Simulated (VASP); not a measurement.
# Bi2Te3 (R3m) in VASP: notebook

Runs on Bi2Te3. Level: PBE. Tasks: single point.

Everything below comes from runs of VASP 6.6.1. Logs are shortened: lines on timing, memory, paths and dates and some standing lists are left out, and cuts for length are marked.

## Step 1: The cell of the first run

It takes space group R3m (No. 160, trigonal). Conventional cell: a = 4.387 Å, b = 4.387 Å, c = 29.640 Å, α = 90.00°, β = 90.00°, γ = 120.00°. Within 4.0 Å of Bi (site symmetry 3m) lie 3 Te at 3.01 Å and 3 Bi at 3.40 Å. Within 4.7 Å of Bi (site symmetry 3m) lie 9 Te at 3.25 to 4.64 Å and 9 Bi at 3.40 to 4.39 Å. Te (site symmetry 3m) has 6 Te at 3.02 to 3.42 Å within 4.0 Å. Within 4.0 Å of Te (site symmetry 3m) lie 3 Bi at 3.01 Å and 3 Te at 3.42 Å. Te (site symmetry 3m) has 3 Te at 3.02 Å and 3 Bi at 3.25 Å within 4.0 Å.

## Step 2: Single point, PBE (32.94 Å³/atom)

File INCAR:

```
PREC = Accurate
ENCUT = 520
EDIFF = 1E-6
ISMEAR = -1
SIGMA = 0.08
LREAL = False
LASPH = True
NELM = 100
ALGO = Normal
ISIF = 2
LWAVE = False
LCHARG = False
GGA = PE
NBANDS = 32
```

File KPOINTS:

```
Automatic mesh
0
Gamma
  8 8 8
```

File POSCAR:

```
Bi2Te3
1.0
    2.1936786512      1.2665209598      9.8799118140
   -2.1936786512      1.2665209598      9.8799118140
    0.0000000000     -2.5330419196      9.8799118140
Bi Te
2 3
Direct
    0.8120000000      0.8120000000      0.8120000000
    0.4020000000      0.4020000000      0.4020000000
    0.6110000000      0.6110000000      0.6110000000
    0.2000000000      0.2000000000      0.2000000000
    0.0000000000      0.0000000000      0.0000000000
```

Potentials or basis: VASP PAW PBE potentials, release 64 (Bi_d, Te).

Run with:

```
cat potpaw_PBE.64/Bi_d/POTCAR potpaw_PBE.64/Te/POTCAR > POTCAR
mpirun -np 1 vasp_std > vasp.out
```

OUTCAR:

```text
PREC = Accurate
   ENCUT = 520
   EDIFF = 1E-6
   ISMEAR = -1
   LREAL = False
   LASPH = True
   NELM = 100
   ISIF = 2
   GGA = PE

 ion  position               nearest neighbor table
   1  0.812  0.812  0.812-   4 3.01   4 3.01   4 3.01   2 3.40   2 3.40   2 3.40
   2  0.402  0.402  0.402-   5 3.25   5 3.25   5 3.25   1 3.40   1 3.40   1 3.40
   3  0.611  0.611  0.611-   5 3.02   5 3.02   5 3.02   4 3.42   4 3.42   4 3.42
   4  0.200  0.200  0.200-   1 3.01   1 3.01   1 3.01   3 3.42   3 3.42   3 3.42
   5  0.000  0.000  0.000-   3 3.02   3 3.02   3 3.02   2 3.25   2 3.25   2 3.25

  LATTYP: Found a trigonal (rhomboedric) cell.
 ALAT       =    10.1994587513
 COS(alpha) =     0.9074829532

  Lattice vectors:

 A1 = (   2.1936786512,   1.2665209598,   9.8799118140)
 A2 = (  -2.1936786512,   1.2665209598,   9.8799118140)
 A3 = (   0.0000000000,  -2.5330419196,   9.8799118140)

Analysis of symmetry for initial positions (statically):
=====================================================================
 Subroutine PRICEL returns:
 Original cell was already a primitive cell.

 Routine SETGRP: Setting up the symmetry group for a
 trigonal (rhombohedral) supercell.

 Subroutine GETGRP returns: Found  6 space group operations
 (whereof  6 operations were pure point group operations)
 out of a pool of 12 trial point group operations.

The static configuration has the point symmetry C_3v.

Analysis of symmetry for dynamics (positions and initial velocities):
=====================================================================
 Subroutine PRICEL returns:
 Original cell was already a primitive cell.

 Routine SETGRP: Setting up the symmetry group for a
 trigonal (rhombohedral) supercell.

 Subroutine GETGRP returns: Found  6 space group operations
 (whereof  6 operations were pure point group operations)
 out of a pool of 12 trial point group operations.

The dynamic configuration has the point symmetry C_3v.

 Subroutine INISYM returns: Found  6 space group operations
 (whereof  6 operations are pure point group operations),
 and found     1 'primitive' translations

----------------------------------------------------------------------------------------

                                     Primitive cell

  volume of cell :     164.6985

  direct lattice vectors                    reciprocal lattice vectors
     2.193678651  1.266520960  9.879911814     0.227927641  0.131594085  0.033738493
    -2.193678651  1.266520960  9.879911814    -0.227927641  0.131594085  0.033738493
     0.000000000 -2.533041920  9.879911814     0.000000000 -0.263188170  0.033738493

  length of vectors
    10.199458751 10.199458751 10.199458751     0.265341852  0.265341852  0.265341852

  position of ions in fractional coordinates (direct lattice)
     0.812000000  0.812000000  0.812000000
     0.402000000  0.402000000  0.402000000
     0.611000000  0.611000000  0.611000000
     0.200000000  0.200000000  0.200000000
     0.000000000  0.000000000  0.000000000

  ion indices of the primitive-cell ions
   primitive index   ion index
                 1           1
                 2           2
                 3           3
                 4           4
                 5           5

----------------------------------------------------------------------------------------

 KPOINTS: Automatic mesh

Automatic generation of k-mesh.
 Grid dimensions read from file:
 generate k-points for:    8    8    8

 Generating k-lattice:

  Cartesian coordinates                     Fractional coordinates (reciprocal lattice)
     0.028490955  0.016449261  0.004217312     0.125000000 -0.000000000  0.000000000
    -0.028490955  0.016449261  0.004217312    -0.000000000  0.125000000  0.000000000
     0.000000000 -0.032898521  0.004217312     0.000000000  0.000000000  0.125000000

  Length of vectors
     0.033167732  0.033167732  0.033167732

  Shift w.r.t. Gamma in fractional coordinates (k-lattice)
     0.000000000  0.000000000  0.000000000

 Subroutine IBZKPT returns following result:
 ===========================================

 Found     65 irreducible k-points:

 Following reciprocal coordinates:
            Coordinates               Weight
  0.000000  0.000000  0.000000      1.000000
  0.125000 -0.000000  0.000000      6.000000
  0.250000 -0.000000  0.000000      6.000000
  0.375000  0.000000  0.000000      6.000000
  0.500000 -0.000000  0.000000      3.000000
  0.125000  0.125000  0.000000      6.000000
[... 16 lines left out ...]
  0.250000  0.125000  0.125000      6.000000
  0.375000  0.125000  0.125000      6.000000
 [... further k-points ...]
   k-points           NKPTS =     65   k-points in BZ     NKDIM =     65   number of bands    NBANDS=     32
   number of dos      NEDOS =    301   number of ions     NIONS =      5
   total plane-waves  NPLWV = 512000
   dimension x,y,z NGX =    80 NGY =   80 NGZ =   80
   dimension x,y,z NGXF=   160 NGYF=  160 NGZF=  160
   ions per type =               2   3
   NGX,Y,Z   is equivalent  to a cutoff of  13.04, 13.04, 13.04 a.u.
   NGXF,Y,Z  is equivalent  to a cutoff of  26.08, 26.08, 26.08 a.u.
 SYSTEM =  unknown system
   PREC   = accura    normal or accurate (medium, high low for compatibility)
   ISTART =      0    job   : 0-new  1-cont  2-samecut
   ICHARG =      2    charge: 1-file 2-atom 10-const
   ISPIN  =      1    spin polarized calculation?
   LNONCOLLINEAR =      F non collinear calculations
   LSORBIT =      F    spin-orbit coupling
   LASPH  =      T    aspherical Exc in radial PAW
   ENCUT  =  520.0 eV  38.22 Ry    6.18 a.u.  18.96 18.96 18.96*2*pi/ulx,y,z
   NELM   =    100;   NELMIN=  2; NELMDL= -5     # of ELM steps
   EDIFF  = 0.1E-05   stopping-criterion for ELM
   LREAL  =      F    real-space projection
   EDIFFG = 0.1E-04   stopping-criterion for IOM
   NSW    =      0    number of steps for IOM
   IBRION =     -1    ionic relax: 0-MD 1-quasi-New 2-CG
   NFREE  =      0    steps in history (QN), initial steepest desc. (CG)
   ISIF   =      2    stress and relaxation
   ISYM   =      2    0-nonsym 1-usesym 2-fastsym
   POTIM  = 0.5000    time-step for ionic-motion
   TEBEG  =    0.0;   TEEND  =   0.0 temperature during run
   PSTRESS=    0.0 pullay stress
   NELECT =      48.0000    total number of electrons
   NUPDOWN=      -1.0000    fix difference up-down
   EMIN   =  10.00;   EMAX   =-10.00  energy-range for DOS
   EFERMI =   0.00;   METHOD = LEGACY
   ISMEAR =    -1;   SIGMA  =   0.08  broadening in eV -4-tet -1-fermi 0-gaus
   EFERMI_NEDOS =   21; number of points for ismear=-14 and -15
   IALGO  =     38    algorithm
   IMIX   =      4    mixing-type and parameters
     AMIX     =   0.40;   BMIX     =  1.00
     AMIX_MAG =   1.60;   BMIX_MAG =  1.00
  volume/ion in A,a.u.               =      32.94       222.29
  Fermi-wavevector in a.u.,A,eV,Ry     =   1.085405  2.051119 16.029092  1.178105
  Thomas-Fermi vector in A             =   2.221518
   LORBIT       =      0    0 simple, 1 ext, 2 COOP (PROOUT), +10 PAW based schemes
   GGA     = PE    functional components
   LHFCALC =     F    Hartree Fock is set to
   AEXX    =    0.0000 exact exchange contribution
   IVDW    =     0    specifies the selected vdW correction
   LEPSILON=     F    determine dielectric tensor
   LRPA    =     F    only Hartree local field effects (RPA)
 non-spin polarized calculation
  energy-cutoff  :      520.00
  volume of cell :      164.70
 maximum number of plane-waves:      4470
 NGX is ok and might be reduce to    80

 number of electron      47.9999998 magnetization

 Free energy of the ion-electron system (eV)
  ---------------------------------------------------
  ext. energy  EPLUGINS =         0.00000000
  ---------------------------------------------------
  free energy    TOTEN  =       -16.87322509 eV

  energy without entropy =      -16.84012559  energy(sigma->0) =      -16.85667534

 E-fermi :   6.7192     XC(G=0):  -9.4934

 val. band max:        6.6865880970   @ k =   0.5000   0.1250   0.1250
 cond. band min:       6.7455967003   @ k =  -0.1250   0.1250   0.0000
 fundamental gap:      0.0590086032
 Fermi energy:         6.7192132869

 k-point     1 :       0.0000    0.0000    0.0000
  band No.  band energies     occupation
      1     -16.4612      2.00000
      2     -16.4612      2.00000
      3     -16.4316      2.00000
      4     -16.4316      2.00000
      5     -16.4266      2.00000
      6     -15.8588      2.00000
[... 24 lines left out ...]
     31      11.2903      0.00000
     32      11.5755      0.00000

 k-point     2 :       0.1250   -0.0000    0.0000
  band No.  band energies     occupation
      1     -16.4619      2.00000
      2     -16.4596      2.00000
      3     -16.4322      2.00000
      4     -16.4312      2.00000
      5     -16.4253      2.00000
      6     -15.8592      2.00000
[... 24 lines left out ...]
     31      10.8427      0.00000
     32      11.4080      0.00000

 k-point     3 :       0.2500   -0.0000    0.0000
  band No.  band energies     occupation
      1     -16.4637      2.00000
      2     -16.4559      2.00000
      3     -16.4337      2.00000
      4     -16.4299      2.00000
      5     -16.4220      2.00000
      6     -15.8637      2.00000
[... 24 lines left out ...]
     31      10.3649      0.00000
     32      11.9819      0.00000

 k-point     4 :       0.3750    0.0000    0.0000
  band No.  band energies     occupation
      1     -16.4657      2.00000
      2     -16.4530      2.00000
      3     -16.4353      2.00000
      4     -16.4279      2.00000
      5     -16.4185      2.00000
      6     -15.8689      2.00000
[... 24 lines left out ...]
     31      10.6953      0.00000
     32      11.1837      0.00000

 k-point     5 :       0.5000   -0.0000    0.0000
  band No.  band energies     occupation
      1     -16.4666      2.00000
      2     -16.4521      2.00000
      3     -16.4359      2.00000
      4     -16.4268      2.00000
      5     -16.4170      2.00000
      6     -15.8710      2.00000
[... 584 lines left out ...]
     31      11.6115      0.00000
     32      12.2650      0.00000

 k-point    22 :       0.1250    0.1250    0.1250
  band No.  band energies     occupation
      1     -16.4612      2.00000
      2     -16.4612      2.00000
      3     -16.4316      2.00000
      4     -16.4316      2.00000
      5     -16.4266      2.00000
      6     -15.8588      2.00000
[... 24 lines left out ...]
     31      11.2830      0.00000
     32      11.6369      0.00000

 k-point    23 :       0.2500    0.1250    0.1250
  band No.  band energies     occupation
      1     -16.4619      2.00000
      2     -16.4596      2.00000
      3     -16.4322      2.00000
      4     -16.4312      2.00000
      5     -16.4253      2.00000
      6     -15.8592      2.00000
[... 24 lines left out ...]
     31      10.8442      0.00000
     32      11.5072      0.00000

 k-point    24 :       0.3750    0.1250    0.1250
  band No.  band energies     occupation
      1     -16.4637      2.00000
      2     -16.4559      2.00000
      3     -16.4337      2.00000
      4     -16.4299      2.00000
      5     -16.4220      2.00000
      6     -15.8637      2.00000
[... 24 lines left out ...]
     31      10.4432      0.00000
     32      11.7092      0.00000

 [... further k-points ...]
[... 5 lines left out ...]
  --------------------------------------------------------------------------------------
  -------------------------------------------------------------------------------------
  Total        3.1473112      3.1473112      2.2202436      0.0000000      0.0000000      0.0000000
  in kB       30.6168539     30.6168539     21.5983963      0.0000000      0.0000000      0.0000000
  external PRESSURE =      27.6107014 kB  Pullay stress =       0.0000000 kB

 VOLUME and BASIS-vectors are now :
 -----------------------------------------------------------------------------
  energy-cutoff  :      520.00
  volume of cell :      164.70
      direct lattice vectors                 reciprocal lattice vectors
     2.193678651  1.266520960  9.879911814     0.227927641  0.131594085  0.033738493
    -2.193678651  1.266520960  9.879911814    -0.227927641  0.131594085  0.033738493
     0.000000000 -2.533041920  9.879911814     0.000000000 -0.263188170  0.033738493

 POSITION                                       TOTAL-FORCE (eV/Angst)
 -----------------------------------------------------------------------------------
      0.00000      0.00000     24.06747         0.000000      0.000000     -0.973274
      0.00000      0.00000     11.91517         0.000000     -0.000000     -0.415610
      0.00000      0.00000     18.10988         0.000000     -0.000000     -0.816740
      0.00000      0.00000      5.92795         0.000000      0.000000      0.931770
      0.00000      0.00000      0.00000         0.000000      0.000000      1.273855
 -----------------------------------------------------------------------------------
    total drift:                               -0.000000      0.000000     -0.000716

  FREE ENERGIE OF THE ION-ELECTRON SYSTEM (eV)
  ---------------------------------------------------
  free  energy   TOTEN  =       -16.8732250857 eV

  energy  without entropy=      -16.8401255864  energy(sigma->0) =      -16.85667534
```

Wall time 50 min (1 thread of Oxide Virtual Turin-like, shared host); peak memory 1 GiB.

What came out:

```
Free energy            : -16.8732 eV
Pressure               : 2.8 GPa
Largest force          : 1.274 eV/Å
Band gap on the k mesh : zero (bands 24 and 25 overlap by 0.17 eV)
```

Forces in eV/Å, atoms in the order of the input:
```
Bi   0.000  0.000 -0.973
Bi   0.000  0.000 -0.416
Te   0.000  0.000 -0.817
Te   0.000  0.000  0.932
Te   0.000  0.000  1.274
```

Caveat: spin-orbit coupling is left out, which moves the levels of the heavy elements; forces of over 1 eV/Å act on the atoms, so gaps and moduli don't describe the material at rest.

[end of part 1 of 2]

The gap in the log of VASP goes by the Fermi energy; the results here count the filled bands.